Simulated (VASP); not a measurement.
# Ca3SiS (P1) in VASP: single point with PBE

Aim: the single point of Ca3SiS with PBE.

Everything below comes from runs of VASP 6.6.1. Logs are shortened: lines on timing, memory, paths and dates and some standing lists are left out, and cuts for length are marked.

### 1 The cell of the first run

The typed cell holds 10 atoms: a = 5.494 Å, b = 5.307 Å, c = 10.384 Å, α = 90.02°, β = 89.99°, γ = 92.74°.

### 2 Single point, PBE

INCAR

```
  ALGO = Normal
  EDIFF = 1E-6
  ENCUT = 520
  GGA = PE
  ISIF = 2
  ISMEAR = 0
  LASPH = T
  LCHARG = F
  LREAL = F
  LWAVE = F
  NBANDS = 51
  NELM = 60
  PREC = Accurate
  SIGMA = 0.2
```

KPOINTS

```
k-points
0
Gamma
  4 4 2
```

POSCAR

```
Ca3SiS
1.0
   -5.4920708534     -0.0008719419      0.1288054026
    0.1295871193      0.0009809347     -5.3049437141
   -0.0009650813    -10.3842374225      0.0012557348
Ca Si S
6 2 2
Direct
    0.5746635571      0.5142616476      1.0000159407
    0.5762588748      0.5146080866      0.4999950401
    1.0011281261      0.4340440885      0.7504835184
    0.0012585714      0.4338135157      0.2495287097
    0.5465607789      0.9986480072      0.7497627160
    0.5466332935      0.9986049624      0.2503554652
    0.8891641901      0.0538344161      0.4999337571
    0.8888159346      0.0537041547      0.9999234180
    0.4877170569      0.4992477463      0.7499311619
    0.4877996165      0.4992333748      0.2500702729
```

Potentials or basis: VASP PAW PBE potentials, release 64 (Ca_sv, Si, S).

The run is started by

```
> cat potpaw_PBE.64/Ca_sv/POTCAR potpaw_PBE.64/Si/POTCAR potpaw_PBE.64/S/POTCAR > POTCAR
> mpirun -np 1 vasp_std > vasp.out
```

OUTCAR:

```text
EDIFF = 1E-6
   ENCUT = 520
   GGA = PE
   ISIF = 2
   ISMEAR = 0
   LASPH = T
   LREAL = F
   NELM = 60
   PREC = Accurate

 ion  position               nearest neighbor table
   1  0.575  0.514  0.000-  10 2.64   9 2.64   8 3.06
   2  0.576  0.515  0.500-  10 2.64   9 2.64   7 3.06
   3  0.001  0.434  0.750-   9 2.68   9 2.86
   4  0.001  0.434  0.250-  10 2.68  10 2.86
   5  0.547  0.999  0.750-   9 2.65   9 2.69
   6  0.547  0.999  0.250-  10 2.65  10 2.69
   7  0.889  0.054  0.500-   2 3.06
   8  0.889  0.054  1.000-   1 3.06
   9  0.488  0.499  0.750-   2 2.64   1 2.64   5 2.65   3 2.68   5 2.69   3 2.86
  10  0.488  0.499  0.250-   1 2.64   2 2.64   6 2.65   4 2.68   6 2.69   4 2.86

  LATTYP: Found a triclinic cell.
 ALAT       =     5.3065263208
 B/A-ratio  =     1.4045150303
 C/A-ratio  =     1.9568804366
 COS(alpha) =     0.0000317390
 COS(beta)  =     0.0003080149
 COS(gamma) =     0.6767175694

  Lattice vectors:

 A1 = (   0.1295871193,   0.0009809347,  -5.3049437141)
 A2 = (  -5.3624837341,   0.0001089928,  -5.1761383115)
 A3 = (   0.0009650813,  10.3842374225,  -0.0012557348)

Analysis of symmetry for initial positions (statically):
=====================================================================
 Subroutine PRICEL returns:
 Original cell was already a primitive cell.

 Routine SETGRP: Setting up the symmetry group for a
 triclinic supercell.

 Subroutine GETGRP returns: Found  1 space group operations
 (whereof  1 operations were pure point group operations)
 out of a pool of  2 trial point group operations.

The static configuration has the point symmetry C_1 .

Analysis of symmetry for dynamics (positions and initial velocities):
=====================================================================
 Subroutine PRICEL returns:
 Original cell was already a primitive cell.

 Routine SETGRP: Setting up the symmetry group for a
 triclinic supercell.

 Subroutine GETGRP returns: Found  1 space group operations
 (whereof  1 operations were pure point group operations)
 out of a pool of  2 trial point group operations.

The dynamic configuration has the point symmetry C_1 .

 Subroutine INISYM returns: Found  1 space group operations
 (whereof  1 operations are pure point group operations),
 and found     1 'primitive' translations

----------------------------------------------------------------------------------------

                                     Primitive cell

  volume of cell :     302.3727

  direct lattice vectors                    reciprocal lattice vectors
    -5.492070853 -0.000871942  0.128805403    -0.182185057  0.000016394 -0.004450343
     0.129587119  0.000980935 -5.304943714    -0.004423497 -0.000022397 -0.188611473
    -0.000965081-10.384237423  0.001255735     0.000014880 -0.096299805 -0.000017443

  length of vectors
     5.493581150  5.306526321 10.384237543     0.182239405  0.188663340  0.096299807

  position of ions in fractional coordinates (direct lattice)
     0.574663557  0.514261648  0.000015941
     0.576258875  0.514608087  0.499995040
     0.001128126  0.434044089  0.750483518
     0.001258571  0.433813516  0.249528710
     0.546560779  0.998648007  0.749762716
     0.546633294  0.998604962  0.250355465
     0.889164190  0.053834416  0.499933757
     0.888815935  0.053704155  0.999923418
     0.487717057  0.499247746  0.749931162
     0.487799616  0.499233375  0.250070273

  ion indices of the primitive-cell ions
   primitive index   ion index
                 1           1
                 2           2
                 3           3
                 4           4
                 5           5
                 6           6
                 7           7
                 8           8
                 9           9
                10          10

----------------------------------------------------------------------------------------

 KPOINTS: k-points

Automatic generation of k-mesh.
 Grid dimensions read from file:
 generate k-points for:    4    4    2

 Generating k-lattice:

  Cartesian coordinates                     Fractional coordinates (reciprocal lattice)
    -0.045546264  0.000004098 -0.001112586     0.250000000  0.000000000  0.000000000
    -0.001105874 -0.000005599 -0.047152868     0.000000000  0.250000000  0.000000000
     0.000007440 -0.048149902 -0.000008722     0.000000000 -0.000000000  0.500000000

  Length of vectors
     0.045559851  0.047165835  0.048149904

  Shift w.r.t. Gamma in fractional coordinates (k-lattice)
     0.000000000  0.000000000  0.000000000

 Subroutine IBZKPT returns following result:
 ===========================================

 Found     20 irreducible k-points:

 Following reciprocal coordinates:
            Coordinates               Weight
  0.000000  0.000000  0.000000      1.000000
  0.250000 -0.000000  0.000000      2.000000
  0.500000 -0.000000  0.000000      1.000000
  0.000000  0.250000  0.000000      2.000000
  0.250000  0.250000  0.000000      2.000000
  0.500000  0.250000  0.000000      2.000000
[... 12 lines left out ...]
  0.250000  0.500000  0.500000      2.000000
  0.500000  0.500000  0.500000      1.000000
   k-points           NKPTS =     20   k-points in BZ     NKDIM =     20   number of bands    NBANDS=     51
   number of dos      NEDOS =    301   number of ions     NIONS =     10
   total plane-waves  NPLWV = 134400
   dimension x,y,z NGX =    42 NGY =   40 NGZ =   80
   dimension x,y,z NGXF=    84 NGYF=   80 NGZF=  160
   ions per type =               6   2   2
   NGX,Y,Z   is equivalent  to a cutoff of  12.71, 12.53, 12.81 a.u.
   NGXF,Y,Z  is equivalent  to a cutoff of  25.42, 25.06, 25.62 a.u.
 SYSTEM =  unknown system
   PREC   = accura    normal or accurate (medium, high low for compatibility)
   ISTART =      0    job   : 0-new  1-cont  2-samecut
   ICHARG =      2    charge: 1-file 2-atom 10-const
   ISPIN  =      1    spin polarized calculation?
   LNONCOLLINEAR =      F non collinear calculations
   LSORBIT =      F    spin-orbit coupling
   LASPH  =      T    aspherical Exc in radial PAW
   ENCUT  =  520.0 eV  38.22 Ry    6.18 a.u.  10.21  9.87 19.31*2*pi/ulx,y,z
   NELM   =     60;   NELMIN=  2; NELMDL= -5     # of ELM steps
   EDIFF  = 0.1E-05   stopping-criterion for ELM
   LREAL  =      F    real-space projection
   EDIFFG = 0.1E-04   stopping-criterion for IOM
   NSW    =      0    number of steps for IOM
   IBRION =     -1    ionic relax: 0-MD 1-quasi-New 2-CG
   NFREE  =      0    steps in history (QN), initial steepest desc. (CG)
   ISIF   =      2    stress and relaxation
   ISYM   =      2    0-nonsym 1-usesym 2-fastsym
   POTIM  = 0.5000    time-step for ionic-motion
   TEBEG  =    0.0;   TEEND  =   0.0 temperature during run
   PSTRESS=    0.0 pullay stress
   NELECT =      80.0000    total number of electrons
   NUPDOWN=      -1.0000    fix difference up-down
   EMIN   =  10.00;   EMAX   =-10.00  energy-range for DOS
   EFERMI =   0.00;   METHOD = LEGACY
   ISMEAR =     0;   SIGMA  =   0.20  broadening in eV -4-tet -1-fermi 0-gaus
   EFERMI_NEDOS =   21; number of points for ismear=-14 and -15
   IALGO  =     38    algorithm
   IMIX   =      4    mixing-type and parameters
     AMIX     =   0.40;   BMIX     =  1.00
     AMIX_MAG =   1.60;   BMIX_MAG =  1.00
  volume/ion in A,a.u.               =      30.24       204.05
  Fermi-wavevector in a.u.,A,eV,Ry     =   1.050971  1.986047 15.028172  1.104539
  Thomas-Fermi vector in A             =   2.185995
   LORBIT       =      0    0 simple, 1 ext, 2 COOP (PROOUT), +10 PAW based schemes
   GGA     = PE    functional components
   LHFCALC =     F    Hartree Fock is set to
   AEXX    =    0.0000 exact exchange contribution
   IVDW    =     0    specifies the selected vdW correction
   LEPSILON=     F    determine dielectric tensor
   LRPA    =     F    only Hartree local field effects (RPA)
 non-spin polarized calculation
 Gauss-broadening in eV      SIGMA  =   0.20
  energy-cutoff  :      520.00
  volume of cell :      302.37
 maximum number of plane-waves:      8180
 NGX is ok and might be reduce to    42

 number of electron      80.0000009 magnetization

 Free energy of the ion-electron system (eV)
  ---------------------------------------------------
  ext. energy  EPLUGINS =         0.00000000
  ---------------------------------------------------
  free energy    TOTEN  =       -39.01619147 eV

  energy without entropy =      -39.01518489  energy(sigma->0) =      -39.01568818

 E-fermi :   3.3857     XC(G=0):  -8.3365

 val. band max:        3.0910016610   @ k =   0.0000   0.5000   0.0000
 cond. band min:       3.7348207737   @ k =   0.0000   0.0000   0.5000
 fundamental gap:      0.6438191127
 Fermi energy:         3.3856706034

 k-point     1 :       0.0000    0.0000    0.0000
  band No.  band energies     occupation
      1     -38.6883      2.00000
      2     -38.6880      2.00000
      3     -38.3537      2.00000
      4     -38.3530      2.00000
      5     -38.1922      2.00000
      6     -38.1850      2.00000
[... 43 lines left out ...]
     50       5.2755      0.00000
     51       5.2954      0.00000

 k-point     2 :       0.2500   -0.0000    0.0000
  band No.  band energies     occupation
      1     -38.6881      2.00000
      2     -38.6878      2.00000
      3     -38.3539      2.00000
      4     -38.3532      2.00000
      5     -38.1922      2.00000
      6     -38.1850      2.00000
[... 43 lines left out ...]
     50       5.1271      0.00000
     51       5.4814      0.00000

 k-point     3 :       0.5000   -0.0000    0.0000
  band No.  band energies     occupation
      1     -38.6878      2.00000
      2     -38.6876      2.00000
      3     -38.3540      2.00000
      4     -38.3533      2.00000
      5     -38.1922      2.00000
      6     -38.1851      2.00000
[... 907 lines left out ...]
     50       5.4335      0.00000
     51       5.6354      0.00000

 k-point    20 :       0.5000    0.5000    0.5000
  band No.  band energies     occupation
      1     -38.6877      2.00000
      2     -38.6876      2.00000
      3     -38.3531      2.00000
      4     -38.3531      2.00000
      5     -38.1925      2.00000
      6     -38.1853      2.00000
[... 43 lines left out ...]
     50       5.6322      0.00000
     51       5.8425      0.00000

------------------------ aborting loop because EDIFF is reached ----------------------------------------

  FORCE on cell =-STRESS in cart. coord.  units (eV):
  Direction    XX          YY          ZZ          XY          YZ          ZX
  --------------------------------------------------------------------------------------
  -------------------------------------------------------------------------------------
  Total        0.1152018      0.2203272      0.2367138     -0.0014811      0.0076429     -0.0382980
  in kB        0.6104180      1.1674440      1.2542713     -0.0078478      0.0404975     -0.2029289
  external PRESSURE =       1.0107111 kB  Pullay stress =       0.0000000 kB

 VOLUME and BASIS-vectors are now :
 -----------------------------------------------------------------------------
  energy-cutoff  :      520.00
  volume of cell :      302.37
      direct lattice vectors                 reciprocal lattice vectors
    -5.492070853 -0.000871942  0.128805403    -0.182185057  0.000016394 -0.004450343
     0.129587119  0.000980935 -5.304943714    -0.004423497 -0.000022397 -0.188611473
    -0.000965081-10.384237423  0.001255735     0.000014880 -0.096299805 -0.000017443

 POSITION                                       TOTAL-FORCE (eV/Angst)
 -----------------------------------------------------------------------------------
     -3.08945     -0.00016     -2.65411        -0.000928      0.001842     -0.003361
     -3.09865     -5.19206     -2.65511         0.000834     -0.000706     -0.002439
      0.04933     -7.79277     -2.30149        -0.003396      0.002620      0.004320
      0.04906     -2.59074     -2.30088        -0.000930     -0.002563      0.003692
     -2.87306     -7.78521     -5.22643         0.000263      0.000544     -0.001240
     -2.87298     -2.59925     -5.22682         0.000305     -0.000171     -0.001918
     -4.87686     -5.19215     -0.17043        -0.006683     -0.000104      0.003772
     -4.87545    -10.38416     -0.16916        -0.006038      0.000183      0.003154
     -2.61460     -7.78740     -2.58472         0.008544     -0.002828     -0.003644
     -2.61458     -2.59672     -2.58526         0.008029      0.001183     -0.002336
 -----------------------------------------------------------------------------------
    total drift:                               -0.001048      0.000033      0.000757

  FREE ENERGIE OF THE ION-ELECTRON SYSTEM (eV)
  ---------------------------------------------------
  free  energy   TOTEN  =       -39.0161914686 eV

  energy  without entropy=      -39.0151848851  energy(sigma->0) =      -39.01568818
```

It took 3.4 min on 1 thread of Intel Xeon 6975P-C (Granite Rapids), shared host; peak memory 0.48 GiB.

What came out:

```yaml
Free_energy: -39.0162 eV
Pressure: 0.1 GPa
Largest_force: 0.010 eV/Å
Band_gap_on_the_k_mesh: 0.64 eV
```

Forces on the atoms (eV/Å):
```
Ca  -0.001  0.002 -0.003
Ca   0.001 -0.001 -0.002
Ca  -0.003  0.003  0.004
Ca  -0.001 -0.003  0.004
Ca   0.000  0.001 -0.001
Ca   0.000  0.000 -0.002
Si  -0.007  0.000  0.004
Si  -0.006  0.000  0.003
S    0.009 -0.003 -0.004
S    0.008  0.001 -0.002
```

Levels at points of the mesh, in eV from the valence-band top:
| k point | band 36 | band 37 | band 38 | band 39 | band 40 | band 41 | band 42 | band 43 | band 44 | band 45 |
| --- | --- | --- | --- | --- | --- | --- | --- | --- | --- | --- |
| (0.00, 0.00, 0.00) | -0.72 | -0.53 | -0.52 | -0.49 | -0.43 | 0.70 | 0.74 | 0.79 | 0.85 | 1.03 |
| (0.50, 0.00, 0.00) | -1.35 | -1.06 | -0.65 | -0.62 | -0.43 | 0.88 | 1.00 | 1.42 | 1.44 | 1.57 |
| (0.00, 0.50, 0.00) | -1.34 | -1.18 | -0.67 | -0.31 | 0.00 | 0.99 | 1.01 | 1.02 | 1.24 | 1.40 |
| (0.50, 0.50, 0.00) | -1.23 | -1.11 | -1.09 | -0.84 | -0.61 | 1.24 | 1.28 | 1.37 | 1.38 | 1.59 |
| (0.00, 0.00, 0.50) | -1.50 | -0.56 | -0.56 | -0.33 | -0.33 | 0.64 | 0.65 | 0.84 | 0.84 | 1.16 |
| (0.50, 0.00, 0.50) | -1.49 | -1.05 | -1.04 | -0.52 | -0.52 | 0.92 | 0.93 | 1.64 | 1.65 | 1.77 |
| (0.00, 0.50, 0.50) | -1.61 | -1.05 | -1.05 | -0.16 | -0.15 | 0.89 | 0.89 | 1.13 | 1.13 | 1.80 |
| (0.50, 0.50, 0.50) | -1.23 | -1.02 | -1.01 | -0.91 | -0.91 | 1.24 | 1.25 | 1.54 | 1.54 | 1.72 |

Caveat: semilocal functionals underestimate gaps, and a narrow one can read as zero.
